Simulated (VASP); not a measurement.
# ZrS2 in VASP: single point with PBEsol

Aim: the single point of ZrS2 with PBEsol.

All numbers are computed with VASP 6.6.1; they aren't measurements. Logs are shortened: lines on timing, memory, paths and dates and some standing lists are left out, and cuts for length are marked.

**1. The cell of the first run**

The cell holds a slab with vacuum, 48 atoms: a = 14.531 Å, b = 14.531 Å, c = 18.000 Å, α = 90.00°, β = 90.00°, γ = 120.00°.

**2. Single point, PBEsol**

Input file INCAR:

```
PREC = Accurate
ENCUT = 400
EDIFF = 1E-6
ISMEAR = -1
SIGMA = 0.05
LREAL = Auto
LASPH = T
NELM = 120
ALGO = Normal
ISIF = 2
LWAVE = F
LCHARG = T
GGA = PS
LELF = T
LVHAR = T
NBANDS = 222
GGA_COMPAT = F
NELMDL = -8
```

Input file KPOINTS:

```
Automatic mesh
0
Gamma
  1 1 1
```

Input file POSCAR:

```
ZrS2
1.0
   14.5310150000      0.0000000000      0.0000000000
   -7.2655070000     12.5842280000      0.0000000000
    0.0000000000      0.0000000000     18.0000000000
Zr S
16 32
Direct
    0.0000000000      0.0000000000      0.5000000000
    0.0000000000      0.2500000000      0.5000000000
    0.0000000000      0.5000000000      0.5000000000
    0.0000000000      0.7500000000      0.5000000000
    0.2500000000      0.0000000000      0.5000000000
    0.2500000000      0.2500000000      0.5000000000
    0.2500000000      0.5000000000      0.5000000000
    0.2500000000      0.7500000000      0.5000000000
    0.5000000000      0.0000000000      0.5000000000
    0.5000000000      0.2500000000      0.5000000000
    0.5000000000      0.5000000000      0.5000000000
    0.5000000000      0.7500000000      0.5000000000
    0.7500000000      0.0000000000      0.5000000000
    0.7500000000      0.2500000000      0.5000000000
    0.7500000000      0.5000000000      0.5000000000
    0.7500000000      0.7500000000      0.5000000000
    0.0833330000      0.1666670000      0.5804530000
    0.0833330000      0.4166670000      0.5804530000
    0.0833330000      0.6666670000      0.5804530000
    0.0833330000      0.9166670000      0.5804530000
    0.3333330000      0.1666670000      0.5804530000
    0.3333330000      0.4166670000      0.5804530000
    0.3333330000      0.6666670000      0.5804530000
    0.3333330000      0.9166670000      0.5804530000
    0.5833330000      0.1666670000      0.5804530000
    0.5833330000      0.4166670000      0.5804530000
    0.5833330000      0.6666670000      0.5804530000
    0.5833330000      0.9166670000      0.5804530000
    0.8333330000      0.1666670000      0.5804530000
    0.8333330000      0.4166670000      0.5804530000
    0.8333330000      0.6666670000      0.5804530000
    0.8333330000      0.9166670000      0.5804530000
    0.1666670000      0.0833330000      0.4195470000
    0.1666670000      0.3333330000      0.4195470000
    0.1666670000      0.5833330000      0.4195470000
    0.1666670000      0.8333330000      0.4195470000
    0.4166670000      0.0833330000      0.4195470000
    0.4166670000      0.3333330000      0.4195470000
    0.4166670000      0.5833330000      0.4195470000
    0.4166670000      0.8333330000      0.4195470000
    0.6666670000      0.0833330000      0.4195470000
    0.6666670000      0.3333330000      0.4195470000
    0.6666670000      0.5833330000      0.4195470000
    0.6666670000      0.8333330000      0.4195470000
    0.9166670000      0.0833330000      0.4195470000
    0.9166670000      0.3333330000      0.4195470000
    0.9166670000      0.5833330000      0.4195470000
    0.9166670000      0.8333330000      0.4195470000
```

Potentials or basis: VASP PAW PBE potentials, release 64 (Zr_sv, S).

Run with:

```bash
$ cat potpaw_PBE.64/Zr_sv/POTCAR potpaw_PBE.64/S/POTCAR > POTCAR
$ mpirun -np 1 vasp_gam > vasp.out
```

OUTCAR:

```text
PREC = Accurate
   ENCUT = 400
   EDIFF = 1E-6
   ISMEAR = -1
   LREAL = Auto
   LASPH = T
   NELM = 120
   ISIF = 2
   GGA = PS
   NELMDL = -8

 ion  position               nearest neighbor table
   1  0.000  0.000  0.500-  20 2.55  45 2.55  17 2.55  48 2.55  32 2.55  33 2.55   2 3.63   4 3.63
                             5 3.63  13 3.63   6 3.63  16 3.63
   2  0.000  0.250  0.500-  17 2.55  46 2.55  45 2.55  18 2.55  29 2.55  34 2.55   1 3.63   3 3.63
                             6 3.63  14 3.63  13 3.63   7 3.63
   3  0.000  0.500  0.500-  18 2.55  47 2.55  46 2.55  19 2.55  30 2.55  35 2.55   2 3.63   4 3.63
                             7 3.63  15 3.63  14 3.63   8 3.63
   4  0.000  0.750  0.500-  19 2.55  48 2.55  47 2.55  20 2.55  31 2.55  36 2.55   1 3.63   3 3.63
                             8 3.63  16 3.63  15 3.63   5 3.63
   5  0.250  0.000  0.500-  24 2.55  33 2.55  21 2.55  36 2.55  20 2.55  37 2.55   6 3.63   8 3.63
                             1 3.63   9 3.63   4 3.63  10 3.63
   6  0.250  0.250  0.500-  21 2.55  34 2.55  33 2.55  22 2.55  17 2.55  38 2.55   5 3.63   7 3.63
                             2 3.63  10 3.63   1 3.63  11 3.63
   7  0.250  0.500  0.500-  22 2.55  35 2.55  34 2.55  23 2.55  18 2.55  39 2.55   6 3.63   8 3.63
                             3 3.63  11 3.63   2 3.63  12 3.63
   8  0.250  0.750  0.500-  23 2.55  36 2.55  35 2.55  24 2.55  19 2.55  40 2.55   5 3.63   7 3.63
                             4 3.63  12 3.63   9 3.63   3 3.63
   9  0.500  0.000  0.500-  28 2.55  37 2.55  25 2.55  40 2.55  24 2.55  41 2.55  10 3.63  12 3.63
                             5 3.63  13 3.63   8 3.63  14 3.63
  10  0.500  0.250  0.500-  25 2.55  38 2.55  37 2.55  26 2.55  21 2.55  42 2.55   9 3.63  11 3.63
                             6 3.63  14 3.63   5 3.63  15 3.63
  11  0.500  0.500  0.500-  26 2.55  39 2.55  38 2.55  27 2.55  22 2.55  43 2.55  10 3.63  12 3.63
                             7 3.63  15 3.63   6 3.63  16 3.63
  12  0.500  0.750  0.500-  27 2.55  40 2.55  39 2.55  28 2.55  23 2.55  44 2.55   9 3.63  11 3.63
                             8 3.63  16 3.63  13 3.63   7 3.63
  13  0.750  0.000  0.500-  32 2.55  41 2.55  29 2.55  44 2.55  28 2.55  45 2.55  14 3.63  16 3.63
                             1 3.63   9 3.63   2 3.63  12 3.63
  14  0.750  0.250  0.500-  29 2.55  42 2.55  41 2.55  30 2.55  25 2.55  46 2.55  13 3.63  15 3.63
                             2 3.63  10 3.63   9 3.63   3 3.63
  15  0.750  0.500  0.500-  30 2.55  43 2.55  42 2.55  31 2.55  26 2.55  47 2.55  14 3.63  16 3.63
                             3 3.63  11 3.63  10 3.63   4 3.63
  16  0.750  0.750  0.500-  31 2.55  44 2.55  43 2.55  32 2.55  27 2.55  48 2.55  13 3.63  15 3.63
                             4 3.63  12 3.63  11 3.63   1 3.63
  17  0.083  0.167  0.580-   2 2.55   1 2.55   6 2.55
  18  0.083  0.417  0.580-   3 2.55   2 2.55   7 2.55
  19  0.083  0.667  0.580-   4 2.55   3 2.55   8 2.55
  20  0.083  0.917  0.580-   1 2.55   4 2.55   5 2.55
  21  0.333  0.167  0.580-   6 2.55   5 2.55  10 2.55
  22  0.333  0.417  0.580-   7 2.55   6 2.55  11 2.55
[... 24 lines left out ...]
  47  0.917  0.583  0.420-   3 2.55   4 2.55  15 2.55
  48  0.917  0.833  0.420-   4 2.55   1 2.55  16 2.55

  LATTYP: Found a hexagonal cell.
 ALAT       =    14.5310150000
 C/A-ratio  =     1.2387297102

  Lattice vectors:

 A1 = (  14.5310150000,   0.0000000000,   0.0000000000)
 A2 = (  -7.2655070000,  12.5842280000,   0.0000000000)
 A3 = (   0.0000000000,   0.0000000000,  18.0000000000)

Analysis of symmetry for initial positions (statically):
=====================================================================
 Subroutine PRICEL returns following result:

  LATTYP: Found a hexagonal cell.
 ALAT       =     3.6327537500
 C/A-ratio  =     4.9549188408

  Lattice vectors:

 A1 = (   3.6327537500,   0.0000000000,   0.0000000000)
 A2 = (  -1.8163767500,   3.1460570000,   0.0000000000)
 A3 = (   0.0000000000,   0.0000000000,  18.0000000000)

  16 primitive cells build up your supercell.

 Routine SETGRP: Setting up the symmetry group for a
 hexagonal supercell.

 Subroutine GETGRP returns: Found 12 space group operations
 (whereof 12 operations were pure point group operations)
 out of a pool of 24 trial point group operations.

The static configuration has the point symmetry D_3d.

Analysis of symmetry for dynamics (positions and initial velocities):
=====================================================================
 Subroutine PRICEL returns following result:

  LATTYP: Found a hexagonal cell.
 ALAT       =     3.6327537500
 C/A-ratio  =     4.9549188408

  Lattice vectors:

 A1 = (   3.6327537500,   0.0000000000,   0.0000000000)
 A2 = (  -1.8163767500,   3.1460570000,   0.0000000000)
 A3 = (   0.0000000000,   0.0000000000,  18.0000000000)

  16 primitive cells build up your supercell.

 Routine SETGRP: Setting up the symmetry group for a
 hexagonal supercell.

 Subroutine GETGRP returns: Found 12 space group operations
 (whereof 12 operations were pure point group operations)
 out of a pool of 24 trial point group operations.

The dynamic configuration has the point symmetry D_3d.

 Subroutine INISYM returns: Found 12 space group operations
 (whereof 12 operations are pure point group operations),
 and found    16 'primitive' translations

----------------------------------------------------------------------------------------

                                     Primitive cell

  volume of cell :     205.7193

  direct lattice vectors                    reciprocal lattice vectors
     3.632753750  0.000000000  0.000000000     0.275273269  0.158929087  0.000000000
    -1.816376750  3.146057000  0.000000000     0.000000000  0.317858195  0.000000000
     0.000000000  0.000000000 18.000000000     0.000000000  0.000000000  0.055555556

  length of vectors
     3.632753750  3.632753659 18.000000000     0.317858187  0.317858195  0.055555556

  position of ions in fractional coordinates (direct lattice)
     0.000000000  0.000000000  0.500000000
     0.333332000  0.666668000  0.580453000
     0.666668000  0.333332000  0.419547000

  ion indices of the primitive-cell ions
   primitive index   ion index
                 1           1
                 2          20
                 3          45

----------------------------------------------------------------------------------------

 KPOINTS: Automatic mesh

Automatic generation of k-mesh.
 Grid dimensions read from file:
 generate k-points for:    1    1    1

 Generating k-lattice:

  Cartesian coordinates                     Fractional coordinates (reciprocal lattice)
     0.068818317  0.039732272  0.000000000     1.000000000  0.000000000  0.000000000
     0.000000000  0.079464549  0.000000000     0.000000000  1.000000000  0.000000000
     0.000000000  0.000000000  0.055555556     0.000000000  0.000000000  1.000000000

  Length of vectors
     0.079464547  0.079464549  0.055555556

  Shift w.r.t. Gamma in fractional coordinates (k-lattice)
     0.000000000  0.000000000  0.000000000

 Subroutine IBZKPT returns following result:
 ===========================================

 Found      1 irreducible k-points:

 Following reciprocal coordinates:
            Coordinates               Weight
  0.000000  0.000000  0.000000      1.000000
   k-points           NKPTS =      1   k-points in BZ     NKDIM =      1   number of bands    NBANDS=    222
   number of dos      NEDOS =    301   number of ions     NIONS =     48
   total plane-waves  NPLWV = ******
   dimension x,y,z NGX =    96 NGY =   96 NGZ =  120
   dimension x,y,z NGXF=   192 NGYF=  192 NGZF=  240
   ions per type =              16  32
   NGX,Y,Z   is equivalent  to a cutoff of  10.98, 10.98, 11.08 a.u.
   NGXF,Y,Z  is equivalent  to a cutoff of  21.97, 21.97, 22.17 a.u.
 SYSTEM =  unknown system
   PREC   = accura    normal or accurate (medium, high low for compatibility)
   ISTART =      0    job   : 0-new  1-cont  2-samecut
   ICHARG =      2    charge: 1-file 2-atom 10-const
   ISPIN  =      1    spin polarized calculation?
   LNONCOLLINEAR =      F non collinear calculations
   LSORBIT =      F    spin-orbit coupling
   LASPH  =      T    aspherical Exc in radial PAW
   ENCUT  =  400.0 eV  29.40 Ry    5.42 a.u.  23.70 23.70 29.35*2*pi/ulx,y,z
   NELM   =    120;   NELMIN=  2; NELMDL= -8     # of ELM steps
   EDIFF  = 0.1E-05   stopping-criterion for ELM
   LREAL  =      T    real-space projection
   EDIFFG = 0.1E-04   stopping-criterion for IOM
   NSW    =      0    number of steps for IOM
   IBRION =     -1    ionic relax: 0-MD 1-quasi-New 2-CG
   NFREE  =      0    steps in history (QN), initial steepest desc. (CG)
   ISIF   =      2    stress and relaxation
   ISYM   =      2    0-nonsym 1-usesym 2-fastsym
   POTIM  = 0.5000    time-step for ionic-motion
   TEBEG  =    0.0;   TEEND  =   0.0 temperature during run
   PSTRESS=    0.0 pullay stress
   NELECT =     384.0000    total number of electrons
   NUPDOWN=      -1.0000    fix difference up-down
   EMIN   =  10.00;   EMAX   =-10.00  energy-range for DOS
   EFERMI =   0.00;   METHOD = LEGACY
   ISMEAR =    -1;   SIGMA  =   0.05  broadening in eV -4-tet -1-fermi 0-gaus
   EFERMI_NEDOS =   21; number of points for ismear=-14 and -15
   IALGO  =     38    algorithm
   IMIX   =      4    mixing-type and parameters
     AMIX     =   0.40;   BMIX     =  1.00
     AMIX_MAG =   1.60;   BMIX_MAG =  1.00
  volume/ion in A,a.u.               =      68.57       462.75
  Fermi-wavevector in a.u.,A,eV,Ry     =   0.799933  1.511654  8.706268  0.639893
  Thomas-Fermi vector in A             =   1.907132
   LORBIT       =      0    0 simple, 1 ext, 2 COOP (PROOUT), +10 PAW based schemes
   GGA     = PS    functional components
   LHFCALC =     F    Hartree Fock is set to
   AEXX    =    0.0000 exact exchange contribution
   IVDW    =     0    specifies the selected vdW correction
   LEPSILON=     F    determine dielectric tensor
   LRPA    =     F    only Hartree local field effects (RPA)
 non-spin polarized calculation
  energy-cutoff  :      400.00
  volume of cell :     3291.51
 maximum number of plane-waves:     29931
 NGX is ok and might be reduce to    96
   NGX = 47   NGY = 47   NGZ = 59

 number of electron     384.0000062 magnetization

 Free energy of the ion-electron system (eV)
  ---------------------------------------------------
  ext. energy  EPLUGINS =         0.00000000
  ---------------------------------------------------
  free energy    TOTEN  =      -359.01447976 eV

  energy without entropy =     -359.01422792  energy(sigma->0) =     -359.01435384

 E-fermi :  -2.2691     XC(G=0):  -3.6769

 val. band max:       -2.7573418982   @ k =   0.0000   0.0000   0.0000
 cond. band min:      -1.7604571842   @ k =   0.0000   0.0000   0.0000
 fundamental gap:      0.9968847140
 Fermi energy:        -2.2690525733

 k-point     1 :       0.0000    0.0000    0.0000
  band No.  band energies     occupation
      1     -51.5246      2.00000
      2     -51.5135      2.00000
      3     -51.5135      2.00000
      4     -51.5135      2.00000
      5     -51.5135      2.00000
      6     -51.5135      2.00000
[... 196 lines left out ...]
    203      -1.1776      0.00000
    204      -0.5653      0.00000
 [bands above 204 left out]

------------------------ aborting loop because EDIFF is reached ----------------------------------------

  FORCE on cell =-STRESS in cart. coord.  units (eV):
  Direction    XX          YY          ZZ          XY          YZ          ZX
  --------------------------------------------------------------------------------------
  -------------------------------------------------------------------------------------
  Total        4.9928219      4.9928218     -0.9732845      0.0000002      0.0000000      0.0000000
  in kB        2.4303097      2.4303097     -0.4737567      0.0000001      0.0000000      0.0000000
  external PRESSURE =       1.4622876 kB  Pullay stress =       0.0000000 kB

 VOLUME and BASIS-vectors are now :
 -----------------------------------------------------------------------------
  energy-cutoff  :      400.00
  volume of cell :     3291.51
      direct lattice vectors                 reciprocal lattice vectors
    14.531015000  0.000000000  0.000000000     0.068818317  0.039732272  0.000000000
    -7.265507000 12.584228000  0.000000000     0.000000000  0.079464549  0.000000000
     0.000000000  0.000000000 18.000000000     0.000000000  0.000000000  0.055555556

 POSITION                                       TOTAL-FORCE (eV/Angst)
 -----------------------------------------------------------------------------------
      0.00000      0.00000      9.00000         0.000000      0.000000      0.000000
     -1.81638      3.14606      9.00000         0.000000      0.000000      0.000000
     -3.63275      6.29211      9.00000         0.000000      0.000000      0.000000
     -5.44913      9.43817      9.00000         0.000000      0.000000      0.000000
      3.63275      0.00000      9.00000         0.000000      0.000000      0.000000
      1.81638      3.14606      9.00000         0.000000      0.000000      0.000000
[... 40 lines left out ...]
      9.08189      7.34080      7.55185        -0.000000     -0.000000      0.004854
      7.26552     10.48685      7.55185         0.000000      0.000000      0.004854
 -----------------------------------------------------------------------------------
    total drift:                                0.000000      0.000000      0.000000

  FREE ENERGIE OF THE ION-ELECTRON SYSTEM (eV)
  ---------------------------------------------------
  free  energy   TOTEN  =      -359.0144797610 eV

  energy  without entropy=     -359.0142279163  energy(sigma->0) =     -359.01435384
```

It took 28 min on 1 thread of AMD EPYC 7R43 (Zen 3), shared host; peak memory 1.7 GiB.

What came out:

- Free energy: -359.0145 eV
- Largest force: 0.005 eV/Å
- Band gap on the k mesh: 1.00 eV

Forces in eV/Å, atoms in the order of the input:
```
Zr   0.000  0.000  0.000
Zr   0.000  0.000  0.000
Zr   0.000  0.000  0.000
Zr   0.000  0.000  0.000
Zr   0.000  0.000  0.000
Zr   0.000  0.000  0.000
Zr   0.000  0.000  0.000
Zr   0.000  0.000  0.000
Zr   0.000  0.000  0.000
Zr   0.000  0.000  0.000
Zr   0.000  0.000  0.000
Zr   0.000  0.000  0.000
Zr   0.000  0.000  0.000
Zr   0.000  0.000  0.000
Zr   0.000  0.000  0.000
Zr   0.000  0.000  0.000
S    0.000  0.000 -0.005
S    0.000  0.000 -0.005
S    0.000  0.000 -0.005
S    0.000  0.000 -0.005
S    0.000  0.000 -0.005
S    0.000  0.000 -0.005
S    0.000  0.000 -0.005
S    0.000  0.000 -0.005
S    0.000  0.000 -0.005
S    0.000  0.000 -0.005
S    0.000  0.000 -0.005
S    0.000  0.000 -0.005
S    0.000  0.000 -0.005
S    0.000  0.000 -0.005
S    0.000  0.000 -0.005
S    0.000  0.000 -0.005
S    0.000  0.000  0.005
S    0.000  0.000  0.005
S    0.000  0.000  0.005
S    0.000  0.000  0.005
S    0.000  0.000  0.005
S    0.000  0.000  0.005
S    0.000  0.000  0.005
S    0.000  0.000  0.005
S    0.000  0.000  0.005
S    0.000  0.000  0.005
S    0.000  0.000  0.005
S    0.000  0.000  0.005
S    0.000  0.000  0.005
S    0.000  0.000  0.005
S    0.000  0.000  0.005
S    0.000  0.000  0.005
```

Levels at points of the mesh, in eV from the valence-band top:
```tsv
k point	band 189	band 190	band 191	band 192	band 193	band 194	band 195	band 196
(0.00, 0.00, 0.00)	-0.51	-0.51	0.00	0.00	1.00	1.00	1.00	1.38
```

Caveat: the k points lie up to 0.50 Å⁻¹ apart; the PAW data sets were made with another functional, which shifts forces and pressure a little.
